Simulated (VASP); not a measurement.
# Ta (Fd-3m) in VASP: further runs, part 2 of 2

VASP 6.6.1. Earlier steps stand in the parts before.

## Step 4: Single point, PBE (25.01 Å³/atom)

This run uses another cell than the first one, of 25.01 Å³/atom.

INCAR reads:

```
PREC = Accurate
ENCUT = 500
EDIFF = 1E-6
ISMEAR = -1
SIGMA = 0.08
LREAL = F
LASPH = T
NELM = 120
ALGO = Normal
ISIF = 2
LWAVE = F
LCHARG = T
GGA = PE
LELF = T
LVHAR = T
NBANDS = 18
GGA_COMPAT = F
```

KPOINTS reads:

```
Automatic mesh
0
Gamma
  12 12 12
```

POSCAR reads:

```
Ta
1.0
    0.0000000000      2.9243541752      2.9243541752
    2.9243541752      0.0000000000      2.9243541752
    2.9243541752      2.9243541752      0.0000000000
Ta
2
Direct
   -0.1250000000     -0.1250000000     -0.1250000000
    0.1250000000      0.1250000000      0.1250000000
```

Potentials or basis: VASP PAW PBE potentials, release 64 (Ta_pv).

Run with:

```sh
$ cat potpaw_PBE.64/Ta_pv/POTCAR > POTCAR
$ mpirun -np 1 vasp_std > vasp.out
```

OUTCAR:

```text
PREC = Accurate
   ENCUT = 500
   EDIFF = 1E-6
   ISMEAR = -1
   LREAL = F
   LASPH = T
   NELM = 120
   ISIF = 2
   GGA = PE

 ion  position               nearest neighbor table
   1  0.875  0.875  0.875-   2 2.53   2 2.53   2 2.53   2 2.53
   2  0.125  0.125  0.125-   1 2.53   1 2.53   1 2.53   1 2.53

  LATTYP: Found a face centered cubic cell.
 ALAT       =     5.8487083504

  Lattice vectors:

 A1 = (   0.0000000000,   2.9243541752,   2.9243541752)
 A2 = (   2.9243541752,   0.0000000000,   2.9243541752)
 A3 = (   2.9243541752,   2.9243541752,   0.0000000000)

Analysis of symmetry for initial positions (statically):
=====================================================================
 Subroutine PRICEL returns:
 Original cell was already a primitive cell.

 Routine SETGRP: Setting up the symmetry group for a
 face centered cubic supercell.

 Subroutine GETGRP returns: Found 48 space group operations
 (whereof 12 operations were pure point group operations)
 out of a pool of 48 trial point group operations.

The static configuration has the point symmetry D_3d.
 The point group associated with its full space group is O_h .

Analysis of symmetry for dynamics (positions and initial velocities):
=====================================================================
 Subroutine PRICEL returns:
 Original cell was already a primitive cell.

 Routine SETGRP: Setting up the symmetry group for a
 face centered cubic supercell.

 Subroutine GETGRP returns: Found 48 space group operations
 (whereof 12 operations were pure point group operations)
 out of a pool of 48 trial point group operations.

The dynamic configuration has the point symmetry D_3d.
 The point group associated with its full space group is O_h .

 Subroutine INISYM returns: Found 48 space group operations
 (whereof 12 operations are pure point group operations),
 and found     1 'primitive' translations

----------------------------------------------------------------------------------------

                                     Primitive cell

  volume of cell :      50.0173

  direct lattice vectors                    reciprocal lattice vectors
     0.000000000  2.924354175  2.924354175    -0.170977922  0.170977922  0.170977922
     2.924354175  0.000000000  2.924354175     0.170977922 -0.170977922  0.170977922
     2.924354175  2.924354175  0.000000000     0.170977922  0.170977922 -0.170977922

  length of vectors
     4.135661336  4.135661336  4.135661336     0.296142448  0.296142448  0.296142448

  position of ions in fractional coordinates (direct lattice)
     0.875000000  0.875000000  0.875000000
     0.125000000  0.125000000  0.125000000

  ion indices of the primitive-cell ions
   primitive index   ion index
                 1           1
                 2           2

----------------------------------------------------------------------------------------

 KPOINTS: Automatic mesh

Automatic generation of k-mesh.
 Grid dimensions read from file:
 generate k-points for:   12   12   12

 Generating k-lattice:

  Cartesian coordinates                     Fractional coordinates (reciprocal lattice)
    -0.014248160  0.014248160  0.014248160     0.083333333  0.000000000  0.000000000
     0.014248160 -0.014248160  0.014248160     0.000000000  0.083333333  0.000000000
     0.014248160  0.014248160 -0.014248160     0.000000000  0.000000000  0.083333333

  Length of vectors
     0.024678537  0.024678537  0.024678537

  Shift w.r.t. Gamma in fractional coordinates (k-lattice)
     0.000000000  0.000000000  0.000000000

 Subroutine IBZKPT returns following result:
 ===========================================

 Found     72 irreducible k-points:

 Following reciprocal coordinates:
            Coordinates               Weight
  0.000000  0.000000  0.000000      1.000000
  0.083333  0.000000  0.000000      8.000000
  0.166667  0.000000  0.000000      8.000000
  0.250000  0.000000  0.000000      8.000000
  0.333333  0.000000  0.000000      8.000000
  0.416667  0.000000  0.000000      8.000000
[... 16 lines left out ...]
  0.500000  0.166667  0.000000     24.000000
 -0.416667  0.166667  0.000000     24.000000
 [... further k-points ...]
   k-points           NKPTS =     72   k-points in BZ     NKDIM =     72   number of bands    NBANDS=     18
   number of dos      NEDOS =    301   number of ions     NIONS =      2
   total plane-waves  NPLWV =  27000
   dimension x,y,z NGX =    30 NGY =   30 NGZ =   30
   dimension x,y,z NGXF=    60 NGYF=   60 NGZF=   60
   ions per type =               2
   NGX,Y,Z   is equivalent  to a cutoff of  12.06, 12.06, 12.06 a.u.
   NGXF,Y,Z  is equivalent  to a cutoff of  24.12, 24.12, 24.12 a.u.
 SYSTEM =  unknown system
   PREC   = accura    normal or accurate (medium, high low for compatibility)
   ISTART =      0    job   : 0-new  1-cont  2-samecut
   ICHARG =      2    charge: 1-file 2-atom 10-const
   ISPIN  =      1    spin polarized calculation?
   LNONCOLLINEAR =      F non collinear calculations
   LSORBIT =      F    spin-orbit coupling
   LASPH  =      T    aspherical Exc in radial PAW
   ENCUT  =  500.0 eV  36.75 Ry    6.06 a.u.   7.54  7.54  7.54*2*pi/ulx,y,z
   NELM   =    120;   NELMIN=  2; NELMDL= -5     # of ELM steps
   EDIFF  = 0.1E-05   stopping-criterion for ELM
   LREAL  =      F    real-space projection
   EDIFFG = 0.1E-04   stopping-criterion for IOM
   NSW    =      0    number of steps for IOM
   IBRION =     -1    ionic relax: 0-MD 1-quasi-New 2-CG
   NFREE  =      0    steps in history (QN), initial steepest desc. (CG)
   ISIF   =      2    stress and relaxation
   ISYM   =      2    0-nonsym 1-usesym 2-fastsym
   POTIM  = 0.5000    time-step for ionic-motion
   TEBEG  =    0.0;   TEEND  =   0.0 temperature during run
   PSTRESS=    0.0 pullay stress
   NELECT =      22.0000    total number of electrons
   NUPDOWN=      -1.0000    fix difference up-down
   EMIN   =  10.00;   EMAX   =-10.00  energy-range for DOS
   EFERMI =   0.00;   METHOD = LEGACY
   ISMEAR =    -1;   SIGMA  =   0.08  broadening in eV -4-tet -1-fermi 0-gaus
   EFERMI_NEDOS =   21; number of points for ismear=-14 and -15
   IALGO  =     38    algorithm
   IMIX   =      4    mixing-type and parameters
     AMIX     =   0.40;   BMIX     =  1.00
     AMIX_MAG =   1.60;   BMIX_MAG =  1.00
  volume/ion in A,a.u.               =      25.01       168.77
  Fermi-wavevector in a.u.,A,eV,Ry     =   1.245018  2.352744 21.089992  1.550071
  Thomas-Fermi vector in A             =   2.379259
   LORBIT       =      0    0 simple, 1 ext, 2 COOP (PROOUT), +10 PAW based schemes
   GGA     = PE    functional components
   LHFCALC =     F    Hartree Fock is set to
   AEXX    =    0.0000 exact exchange contribution
   IVDW    =     0    specifies the selected vdW correction
   LEPSILON=     F    determine dielectric tensor
   LRPA    =     F    only Hartree local field effects (RPA)
 non-spin polarized calculation
  energy-cutoff  :      500.00
  volume of cell :       50.02
 maximum number of plane-waves:      1303
   NGX = 15   NGY = 15   NGZ = 15

 number of electron      22.0000006 magnetization

 Free energy of the ion-electron system (eV)
  ---------------------------------------------------
  ext. energy  EPLUGINS =         0.00000000
  ---------------------------------------------------
  free energy    TOTEN  =       -17.67756932 eV

  energy without entropy =      -17.60111343  energy(sigma->0) =      -17.63934138

 E-fermi :   2.7847     XC(G=0): -10.5843

 val. band max:        2.7721983858   @ k =   0.3333   0.0000   0.0000
 cond. band min:       2.7944237488   @ k =   0.4167   0.2500   0.0000
 fundamental gap:      0.0222253630
 Fermi energy:         2.7847103972

 k-point     1 :       0.0000    0.0000    0.0000
  band No.  band energies     occupation
      1     -31.3681      2.00000
      2     -31.3681      2.00000
      3     -31.3681      2.00000
      4     -30.2517      2.00000
      5     -30.2517      2.00000
      6     -30.2517      2.00000
[... 10 lines left out ...]
     17       9.4370      0.00000
     18      13.2100      0.00000
[... 463 lines left out ...]
 k-point    24 :      -0.4167    0.1667    0.0000
  band No.  band energies     occupation
      1     -31.5936      2.00000
      2     -31.5189      2.00000
      3     -31.2118      2.00000
      4     -30.4248      2.00000
      5     -30.0850      2.00000
      6     -30.0160      2.00000
[... 10 lines left out ...]
     17       8.5027      0.00000
     18       8.6898      0.00000

 [... further k-points ...]

------------------------ aborting loop because EDIFF is reached ----------------------------------------

  FORCE on cell =-STRESS in cart. coord.  units (eV):
  Direction    XX          YY          ZZ          XY          YZ          ZX
  --------------------------------------------------------------------------------------
  -------------------------------------------------------------------------------------
  Total        3.5203275      3.5203275      3.5203275      0.0000000      0.0000000      0.0000000
  in kB      112.7648491    112.7648491    112.7648491      0.0000000      0.0000000      0.0000000
  external PRESSURE =     112.7648491 kB  Pullay stress =       0.0000000 kB

 VOLUME and BASIS-vectors are now :
 -----------------------------------------------------------------------------
  energy-cutoff  :      500.00
  volume of cell :       50.02
      direct lattice vectors                 reciprocal lattice vectors
     0.000000000  2.924354175  2.924354175    -0.170977922  0.170977922  0.170977922
     2.924354175  0.000000000  2.924354175     0.170977922 -0.170977922  0.170977922
     2.924354175  2.924354175  0.000000000     0.170977922  0.170977922 -0.170977922

 POSITION                                       TOTAL-FORCE (eV/Angst)
 -----------------------------------------------------------------------------------
      5.11762      5.11762      5.11762        -0.000000     -0.000000     -0.000000
      0.73109      0.73109      0.73109         0.000000      0.000000      0.000000
 -----------------------------------------------------------------------------------
    total drift:                               -0.000000      0.000000      0.000000

  FREE ENERGIE OF THE ION-ELECTRON SYSTEM (eV)
  ---------------------------------------------------
  free  energy   TOTEN  =       -17.6775693248 eV

  energy  without entropy=      -17.6011134267  energy(sigma->0) =      -17.63934138
```

OSZICAR:

```text
N       E                     dE             d eps       ncg     rms          rms(c)
DAV:   1     0.171635844184E+03    0.17164E+03   -0.12376E+04  2592   0.115E+03
DAV:   2    -0.134148195705E+02   -0.18505E+03   -0.18171E+03  3166   0.333E+02
DAV:   3    -0.178663715231E+02   -0.44516E+01   -0.43466E+01  3182   0.490E+01
DAV:   4    -0.179124520410E+02   -0.46081E-01   -0.45843E-01  3116   0.512E+00
DAV:   5    -0.179129518211E+02   -0.49978E-03   -0.49964E-03  3158   0.494E-01    0.148E+01
DAV:   6    -0.177313035602E+02    0.18165E+00   -0.25513E-01  3278   0.381E+00    0.811E+00
DAV:   7    -0.176802686003E+02    0.51035E-01   -0.14085E-01  3296   0.321E+00    0.925E-01
DAV:   8    -0.176774877035E+02    0.27809E-02   -0.14194E-02  3000   0.742E-01    0.103E-01
DAV:   9    -0.176775617838E+02   -0.74080E-04   -0.21238E-04  2986   0.109E-01    0.474E-02
DAV:  10    -0.176775695762E+02   -0.77924E-05   -0.14434E-05  3126   0.314E-02    0.304E-03
DAV:  11    -0.176775693248E+02    0.25141E-06   -0.58904E-07  1622   0.605E-03
   1 F= -.17677569E+02 E0= -.17639341E+02  d E =-.764559E-01
```

Wall time 26 s (1 thread of Intel Xeon 8481C, shared host); peak memory 0.2 GiB.

What came out:

* Free energy: -17.6776 eV
* Pressure: 11.3 GPa
* Band gap on the k mesh: zero (bands 11 and 12 overlap by 1.08 eV)

Caveat: the cell stands under pressure; spin-orbit coupling is left out, which moves the levels of the heavy elements.

## Step 5: Overview

| cell | gap on the mesh (eV) | pressure (GPa) |
| --- | --- | --- |
| a = 3.599 Å, angles 60.0°, 2 atoms | none | 108.4 |
| a = 3.425 Å, angles 60.0°, 2 atoms | none | 192.6 |
| a = 4.136 Å, angles 60.0°, 2 atoms | none | 11.3 |

Alike in all rows: task single point; level PBE; potentials or basis VASP PAW PBE potentials, release 64 (Ta_pv); no spin polarisation; k mesh 12 × 12 × 12; cutoff (eV) 500; smearing fermi-dirac 0.08 eV.

Caveats: the cell stands under pressure; spin-orbit coupling is left out, which moves the levels of the heavy elements; atoms lie so close that the PAW spheres overlap strongly, which falsifies energies and pressures (at least some runs).

Total energies depend on the potentials used, so only differences within one code and one set of settings carry meaning.

The gap in the log of VASP goes by the Fermi energy; the results here count the filled bands.